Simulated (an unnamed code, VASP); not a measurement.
# Ir: VASP beside the unnamed code

```
Ir
1.0
     0.00000    2.67314    2.67314
     2.67314    0.00000    2.67314
     2.67314    2.67314    0.00000
Ir
2
Direct
  0.12500 0.12500 0.12500
  0.87500 0.87500 0.87500
```

Alike in both runs: task relaxation of cell and atoms; functional PBE; k mesh 10 × 10 × 10; occupations fermi-dirac, width 0.05 eV; collinear spin.

|  | VASP | unnamed code |
| --- | --- | --- |
| version | VASP 6.6.1 | unnamed code |
| potentials or method | VASP PAW PBE potentials, release 64 (Ir) | plane waves (420 eV) with PAW, scalar-relativistic |
| plane-wave cutoff (eV) | 600 | 420 |
| valence electrons in the cell | 18 | 34 |

```csv
,VASP,unnamed code,unnamed code less VASP
net moment per atom (μB),0.00,0.00,0.000
relaxed volume (Å³/atom),21.55,21.59,+0.033
relaxed length of the cell vector where the two differ most in proportion (Å),3.936,3.938,+0.0020
```

VASP's potentials hold 18 valence electrons a cell and the unnamed code's 34, so a difference there can come from the potentials and not from the codes. The unnamed code's warnings: seeded moment not kept.

Neither program's run includes spin-orbit coupling.

Time and hardware:

- unnamed code: 9.2 s of wall time on 2 threads of an Arm Neoverse V2, started by `dft run input.yaml --threads 2 --pin off --max-ram 6144MiB --backend cpu --events-out ev --progress --plain --runs-dir out`.

Each time is that of a single run on a host shared with other jobs, which can slow it. The unnamed code's time covers its whole relaxation, of 5 steps. The unnamed code was a development build.
